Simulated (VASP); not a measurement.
# Fe (Im-3m) in VASP: further runs

Fe is run at these levels: PBEsol+D3(BJ); tasks: single point.

Program: VASP 6.6.1. These are calculated values, not measurements. Logs are shortened: lines on timing, memory, paths and dates and some standing lists are left out, and cuts for length are marked.

### Step 1. The cell of the first run

It takes space group Im-3m (No. 229, cubic). The conventional cell has a = 2.886 Å, b = 2.886 Å, c = 2.886 Å, α = 90.00°, β = 90.00°, γ = 90.00°. Within 3.3 Å of Fe (site symmetry m-3m) lie 14 Fe at 2.50 to 2.89 Å.

### Step 2. Single point, PBEsol+D3(BJ), collinear spin, ferromagnetic start

File INCAR:

```
PREC = Accurate
ENCUT = 600
EDIFF = 1E-6
ISMEAR = -1
SIGMA = 0.05
LREAL = F
LASPH = T
NELM = 200
ALGO = Normal
ISIF = 2
LWAVE = F
LCHARG = F
ISPIN = 2
MAGMOM = 2.4
LORBIT = 11
LMAXMIX = 4
GGA = PS
IVDW = 12
NBANDS = 14
GGA_COMPAT = F
```

File KPOINTS:

```
regular mesh
0
Gamma
  10 10 10
```

File POSCAR:

```
Fe
1.0
   -1.4430000000      1.4430000000      1.4430000000
    1.4430000000     -1.4430000000      1.4430000000
    1.4430000000      1.4430000000     -1.4430000000
Fe
1
Direct
    0.0000000000      0.0000000000      0.0000000000
```

Potentials or basis: VASP PAW PBE potentials, release 64 (Fe).

Started as:

```console
> cat potpaw_PBE.64/Fe/POTCAR > POTCAR
> mpirun -np 1 vasp_std > vasp.out
```

OUTCAR:

```text
PREC = Accurate
   ENCUT = 600
   EDIFF = 1E-6
   ISMEAR = -1
   LREAL = F
   LASPH = T
   NELM = 200
   ISIF = 2
   ISPIN = 2
   LORBIT = 11
   GGA = PS
   IVDW = 12
 IVDW          = 12

 ion  position               nearest neighbor table
   1  0.000  0.000  0.000-

  LATTYP: Found a body centered cubic cell.
 ALAT       =     2.8860000000

  Lattice vectors:

 A1 = (  -1.4430000000,   1.4430000000,   1.4430000000)
 A2 = (   1.4430000000,  -1.4430000000,   1.4430000000)
 A3 = (   1.4430000000,   1.4430000000,  -1.4430000000)

Analysis of symmetry for initial positions (statically):
=====================================================================
 Subroutine PRICEL returns:
 Original cell was already a primitive cell.

 Routine SETGRP: Setting up the symmetry group for a
 body centered cubic supercell.

 Subroutine GETGRP returns: Found 48 space group operations
 (whereof 48 operations were pure point group operations)
 out of a pool of 48 trial point group operations.

The static configuration has the point symmetry O_h .

Analysis of symmetry for dynamics (positions and initial velocities):
=====================================================================
 Subroutine PRICEL returns:
 Original cell was already a primitive cell.

 Routine SETGRP: Setting up the symmetry group for a
 body centered cubic supercell.

 Subroutine GETGRP returns: Found 48 space group operations
 (whereof 48 operations were pure point group operations)
 out of a pool of 48 trial point group operations.

The dynamic configuration has the point symmetry O_h .

Analysis of structural, dynamic, and magnetic symmetry:
=====================================================================
 Subroutine PRICEL returns:
 Original cell was already a primitive cell.

 Routine SETGRP: Setting up the symmetry group for a
 body centered cubic supercell.

 Subroutine GETGRP returns: Found 48 space group operations
 (whereof 48 operations were pure point group operations)
 out of a pool of 48 trial point group operations.

The overall configuration has the point symmetry O_h .

 Subroutine INISYM returns: Found 48 space group operations
 (whereof 48 operations are pure point group operations),
 and found     1 'primitive' translations

----------------------------------------------------------------------------------------

                                     Primitive cell

  volume of cell :      12.0187

  direct lattice vectors                    reciprocal lattice vectors
    -1.443000000  1.443000000  1.443000000     0.000000000  0.346500347  0.346500347
     1.443000000 -1.443000000  1.443000000     0.346500347  0.000000000  0.346500347
     1.443000000  1.443000000 -1.443000000     0.346500347  0.346500347  0.000000000

  length of vectors
     2.499349315  2.499349315  2.499349315     0.490025489  0.490025489  0.490025489

  position of ions in fractional coordinates (direct lattice)
     0.000000000  0.000000000  0.000000000

  ion indices of the primitive-cell ions
   primitive index   ion index
                 1           1

----------------------------------------------------------------------------------------

 KPOINTS: regular mesh

Automatic generation of k-mesh.
 Grid dimensions read from file:
 generate k-points for:   10   10   10

 Generating k-lattice:

  Cartesian coordinates                     Fractional coordinates (reciprocal lattice)
     0.000000000  0.034650035  0.034650035     0.100000000  0.000000000  0.000000000
     0.034650035  0.000000000  0.034650035     0.000000000  0.100000000  0.000000000
     0.034650035  0.034650035  0.000000000     0.000000000  0.000000000  0.100000000

  Length of vectors
     0.049002549  0.049002549  0.049002549

  Shift w.r.t. Gamma in fractional coordinates (k-lattice)
     0.000000000  0.000000000  0.000000000

 Subroutine IBZKPT returns following result:
 ===========================================

 Found     47 irreducible k-points:

 Following reciprocal coordinates:
            Coordinates               Weight
  0.000000  0.000000  0.000000      1.000000
  0.100000  0.000000  0.000000     12.000000
  0.200000  0.000000  0.000000     12.000000
  0.300000  0.000000  0.000000     12.000000
  0.400000  0.000000  0.000000     12.000000
  0.500000  0.000000  0.000000      6.000000
[... 16 lines left out ...]
  0.300000  0.300000  0.100000      8.000000
 -0.300000  0.300000  0.100000     24.000000
 [... further k-points ...]
   k-points           NKPTS =     47   k-points in BZ     NKDIM =     47   number of bands    NBANDS=     14
   number of dos      NEDOS =    301   number of ions     NIONS =      1
   total plane-waves  NPLWV =   8000
   dimension x,y,z NGX =    20 NGY =   20 NGZ =   20
   dimension x,y,z NGXF=    40 NGYF=   40 NGZF=   40
   ions per type =               1
   NGX,Y,Z   is equivalent  to a cutoff of  13.30, 13.30, 13.30 a.u.
   NGXF,Y,Z  is equivalent  to a cutoff of  26.61, 26.61, 26.61 a.u.
 SYSTEM =  unknown system
   PREC   = accura    normal or accurate (medium, high low for compatibility)
   ISTART =      0    job   : 0-new  1-cont  2-samecut
   ICHARG =      2    charge: 1-file 2-atom 10-const
   ISPIN  =      2    spin polarized calculation?
   LNONCOLLINEAR =      F non collinear calculations
   LSORBIT =      F    spin-orbit coupling
   LASPH  =      T    aspherical Exc in radial PAW
   ENCUT  =  600.0 eV  44.10 Ry    6.64 a.u.   4.99  4.99  4.99*2*pi/ulx,y,z
   NELM   =    200;   NELMIN=  2; NELMDL= -5     # of ELM steps
   EDIFF  = 0.1E-05   stopping-criterion for ELM
   LREAL  =      F    real-space projection
   EDIFFG = 0.1E-04   stopping-criterion for IOM
   NSW    =      0    number of steps for IOM
   IBRION =     -1    ionic relax: 0-MD 1-quasi-New 2-CG
   NFREE  =      0    steps in history (QN), initial steepest desc. (CG)
   ISIF   =      2    stress and relaxation
   ISYM   =      2    0-nonsym 1-usesym 2-fastsym
   POTIM  = 0.5000    time-step for ionic-motion
   TEBEG  =    0.0;   TEEND  =   0.0 temperature during run
   PSTRESS=    0.0 pullay stress
   NELECT =       8.0000    total number of electrons
   NUPDOWN=      -1.0000    fix difference up-down
   EMIN   =  10.00;   EMAX   =-10.00  energy-range for DOS
   EFERMI =   0.00;   METHOD = LEGACY
   ISMEAR =    -1;   SIGMA  =   0.05  broadening in eV -4-tet -1-fermi 0-gaus
   EFERMI_NEDOS =   21; number of points for ismear=-14 and -15
   IALGO  =     38    algorithm
   IMIX   =      4    mixing-type and parameters
     AMIX     =   0.40;   BMIX     =  1.00
     AMIX_MAG =   1.60;   BMIX_MAG =  1.00
  volume/ion in A,a.u.               =      12.02        81.11
  Fermi-wavevector in a.u.,A,eV,Ry     =   1.429394  2.701162 27.798962  2.043166
  Thomas-Fermi vector in A             =   2.549352
   LORBIT       =     11    0 simple, 1 ext, 2 COOP (PROOUT), +10 PAW based schemes
   GGA     = PS    functional components
   LHFCALC =     F    Hartree Fock is set to
   AEXX    =    0.0000 exact exchange contribution
   IVDW    =    12    specifies the selected vdW correction
   LEPSILON=     F    determine dielectric tensor
   LRPA    =     F    only Hartree local field effects (RPA)
 spin polarized calculation
  energy-cutoff  :      600.00
  volume of cell :       12.02
 maximum number of plane-waves:       418
   NGX =  9   NGY =  9   NGZ =  9

 number of electron       7.9999995 magnetization       2.1874303

 Free energy of the ion-electron system (eV)
  ---------------------------------------------------
  ext. energy  EPLUGINS =         0.00000000
  ---------------------------------------------------
  free energy    TOTEN  =        -8.84743190 eV

  energy without entropy =       -8.83804885  energy(sigma->0) =       -8.84274037

 E-fermi :   5.0572     XC(G=0): -12.9627

 val. band max:        5.0350270819   @ k =  -0.4000   0.5000   0.3000
 cond. band min:       5.0584906378   @ k =   0.1000   0.0000   0.0000
 fundamental gap:      0.0234635559
 Fermi energy:         5.0571982818

 spin component 1

 k-point     1 :       0.0000    0.0000    0.0000
  band No.  band energies     occupation
      1      -3.0625      1.00000
      2       2.8983      1.00000
      3       2.8983      1.00000
      4       2.8983      1.00000
      5       4.0397      1.00000
      6       4.0397      1.00000
      7      29.5086      0.00000
      8      29.5086      0.00000
      9      29.5086      0.00000
     10      34.2482      0.00000
     11      34.2482      0.00000
     12      36.2191      0.00000
     13      36.2191      0.00000
     14      36.2231      0.00000
[... 375 lines left out ...]
 k-point    24 :      -0.3000    0.3000    0.1000
  band No.  band energies     occupation
      1       0.0610      1.00000
      2       2.4445      1.00000
      3       2.6690      1.00000
      4       3.7384      1.00000
      5       4.3757      1.00000
      6       4.5241      0.99998
      7      18.2620      0.00000
      8      24.1116      0.00000
      9      24.2934      0.00000
     10      30.5596      0.00000
     11      31.1097      0.00000
     12      33.7938      0.00000
     13      42.8988      0.00000
     14      42.9570      0.00000

 [... further k-points ...]

 spin component 2

 k-point     1 :       0.0000    0.0000    0.0000
  band No.  band energies     occupation
      1      -2.8604      1.00000
      2       4.8355      0.98827
      3       4.8356      0.98825
      4       4.8356      0.98825
      5       6.6909      0.00000
      6       6.6910      0.00000
      7      29.3443      0.00000
      8      29.3443      0.00000
      9      29.3443      0.00000
     10      34.4868      0.00000
     11      34.4868      0.00000
     12      36.8953      0.00000
     13      36.9041      0.00000
     14      36.9106      0.00000
[... 375 lines left out ...]
 k-point    24 :      -0.3000    0.3000    0.1000
  band No.  band energies     occupation
      1       0.5268      1.00000
      2       4.2636      1.00000
      3       4.4313      1.00000
      4       6.0183      0.00000
      5       6.4722      0.00000
      6       7.0925      0.00000
      7      19.0410      0.00000
      8      24.4014      0.00000
      9      24.9169      0.00000
     10      31.0021      0.00000
     11      31.5885      0.00000
     12      34.2131      0.00000
     13      43.1956      0.00000
     14      43.3132      0.00000

 [... further k-points ...]

------------------------ aborting loop because EDIFF is reached ----------------------------------------

 Edisp (eV)   -0.31362

 E8    (eV) :    -0.2102

  FORCE on cell =-STRESS in cart. coord.  units (eV):
  Direction    XX          YY          ZZ          XY          YZ          ZX
  --------------------------------------------------------------------------------------
  -------------------------------------------------------------------------------------
  Total      -1.75659    -1.75659    -1.75659    -0.00000    -0.00000     0.00000
  in kB    -234.16505  -234.16505  -234.16505    -0.00000    -0.00000     0.00000
  external pressure =     -234.17 kB  Pullay stress =        0.00 kB

 VOLUME and BASIS-vectors are now :
 -----------------------------------------------------------------------------
  energy-cutoff  :      600.00
  volume of cell :       12.02
      direct lattice vectors                 reciprocal lattice vectors
    -1.443000000  1.443000000  1.443000000     0.000000000  0.346500347  0.346500347
     1.443000000 -1.443000000  1.443000000     0.346500347  0.000000000  0.346500347
     1.443000000  1.443000000 -1.443000000     0.346500347  0.346500347  0.000000000

 POSITION                                       TOTAL-FORCE (eV/Angst)
 -----------------------------------------------------------------------------------
      0.00000      0.00000      0.00000        -0.000000      0.000000      0.000000
 -----------------------------------------------------------------------------------
    total drift:                                0.000000     -0.000000      0.000000

  FREE ENERGIE OF THE ION-ELECTRON SYSTEM (eV)
  ---------------------------------------------------
  free  energy   TOTEN  =        -9.1610473842 eV

  energy  without entropy=       -9.1516643393  energy(sigma->0) =       -9.15635586

 total charge

# of ion       s       p       d       tot
------------------------------------------
    1        0.464   0.497   6.199   7.160

 magnetization (x)

# of ion       s       p       d       tot
------------------------------------------
    1       -0.016  -0.059   2.268   2.193
```

It took 21 s on 1 thread of Intel Xeon (Emerald Rapids), shared host; peak memory 0.15 GiB.

Results:

```yaml
Free_energy: -9.1610 eV
Pressure: -23.4 GPa
Net_moment: 2.19 μB per cell
Site_moments: Fe +2.19 μB
Valence_electrons_inside_the_program's_atomic_spheres: Fe 7.16
Dispersion_energy_per_atom: -0.314 eV
```

Levels at points of the mesh, in eV from the Fermi level:
Spin up:
```csv
k point,band 2,band 3,band 4,band 5,band 6,band 7,band 8,band 9
"(0.00, 0.00, 0.00)",-2.16,-2.16,-2.16,-1.02,-1.02,24.45,24.45,24.45
"(0.50, 0.00, 0.00)",-3.15,-0.97,-0.85,0.32,0.52,6.88,17.87,19.33
"(0.50, 0.50, 0.50)",-4.48,0.07,0.07,0.07,9.52,9.52,9.52,15.09
```
Spin down:
```csv
k point,band 1,band 2,band 3,band 4,band 5,band 6,band 7,band 8
"(0.00, 0.00, 0.00)",-7.92,-0.22,-0.22,-0.22,1.63,1.63,24.29,24.29
"(0.50, 0.00, 0.00)",-3.32,-1.41,0.67,1.51,1.87,2.56,8.25,17.97
"(0.50, 0.50, 0.50)",-2.69,-2.69,2.28,2.28,2.28,9.82,9.82,9.82
```

Caveat: three body term missing; the cell stands under tension; the PAW data sets were made with another functional, which shifts forces and pressure a little.

### Step 3. Single point, PBEsol+D3(BJ), collinear spin, ferromagnetic start

This run uses another cell than the first one, of 10.66 Å³/atom.

File INCAR:

```
SYSTEM = Fe
  PREC = Accurate
  ENCUT = 600
  EDIFF = 1E-6
  ISMEAR = -1
  SIGMA = 0.05
  LREAL = .FALSE.
  LASPH = .TRUE.
  NELM = 200
  ALGO = Normal
  ISIF = 2
  LWAVE = .FALSE.
  LCHARG = .FALSE.
  ISPIN = 2
  MAGMOM = 2.4
  LORBIT = 11
  LMAXMIX = 4
  GGA = PS
  IVDW = 12
  NBANDS = 14
  GGA_COMPAT = .FALSE.
```

File KPOINTS:

```
Automatic mesh
0
G
  10 10 10
  0 0 0
```

File POSCAR:

```
Fe
1.0
   -1.3865233457      1.3865233457      1.3865233457
    1.3865233457     -1.3865233457      1.3865233457
    1.3865233457      1.3865233457     -1.3865233457
Fe
1
Direct
    0.0000000000      0.0000000000      0.0000000000
```

Potentials or basis: VASP PAW PBE potentials, release 64 (Fe).

Started as:

```console
> cat potpaw_PBE.64/Fe/POTCAR > POTCAR
> mpirun -np 1 vasp_std > vasp.out
```

It took 20 s on 1 thread of Intel Xeon 8481C, shared host; peak memory 0.15 GiB.

The run converged. Its results:

```yaml
Free_energy: -9.2806 eV
Pressure: -1.3 GPa
Net_moment: 2.11 μB per cell
Site_moments: Fe +2.09 μB
Valence_electrons_inside_the_program's_atomic_spheres: Fe 7.41
Dispersion_energy_per_atom: -0.354 eV
```

Levels at points of the mesh, in eV from the Fermi level:
Spin up:
```csv
k point,band 2,band 3,band 4,band 5,band 6,band 7,band 8,band 9
"(0.00, 0.00, 0.00)",-2.54,-2.54,-2.54,-1.13,-1.13,25.47,25.47,25.47
"(0.50, 0.00, 0.00)",-3.74,-1.07,-0.91,0.33,0.44,7.82,18.74,21.06
"(0.50, 0.50, 0.50)",-5.33,0.14,0.14,0.14,10.21,10.21,10.21,16.20
```
Spin down:
```tsv
k point	band 1	band 2	band 3	band 4	band 5	band 6
(0.00, 0.00, 0.00)	-8.73	-0.68	-0.68	-0.68	1.44	1.44
(0.50, 0.00, 0.00)	-4.15	-2.08	0.56	1.32	1.73	2.60
(0.50, 0.50, 0.50)	-3.62	-3.62	2.27	2.27	2.27	10.57
```

Caveat: three body term missing; the PAW data sets were made with another functional, which shifts forces and pressure a little.
